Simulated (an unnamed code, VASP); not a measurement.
SiSb in VASP and in the unnamed code

```
Si Sb
1.0
     3.72926    0.00000    0.00000
    -1.86463    3.22964    0.00000
     0.00000    0.00000    6.21378
Si Sb
2 2
Direct
  0.00000 0.00000 0.80256
  0.00000 0.00000 0.19744
  0.33333 0.66667 0.61461
  0.66667 0.33333 0.38539
```

Alike in both runs: task relaxation of cell and atoms; functional PBE; k mesh 6 × 6 × 4; occupations gaussian, width 0.1 eV; no spin polarisation.

|  | VASP | unnamed code |
| --- | --- | --- |
| version | VASP 6.6.1 | unnamed code |
| potentials or method | VASP PAW PBE potentials, release 64 (Si, Sb), cutoff 600 eV | scalar-relativistic, plane waves, PAW |
| valence electrons in the cell | 18 | 38 |

```csv
,VASP,unnamed code,unnamed code less VASP
relaxed volume (Å³/atom),29.20,29.22,+0.028
relaxed length of the cell vector where the two differ most in proportion (Å),8.216,8.247,+0.0308
```

VASP's potentials hold 18 valence electrons a cell and the unnamed code's 38, so a difference there can come from the potentials and not from the codes.

Spin-orbit coupling is off throughout. Noted on VASP's run: the volume moved by over 15 %.

Cost of the runs:

|  | VASP | unnamed code |
| --- | --- | --- |
| wall time | not given | 51 s |
| run on | 1 core | 1 thread |
| processor | Intel Xeon 8259CL | Arm Neoverse V1 |
| launch command | `mpirun -np 1 vasp_std > vasp.out` | `dft run input.yaml --threads 1 --pin off --max-ram 2560MiB --backend cpu --events-out ev --progress --plain --runs-dir out` |

Each run was timed once on a shared host, so it is rough. The unnamed code's time covers its whole relaxation, of 13 steps. The unnamed code was a development build. These times show the scale of the cost.
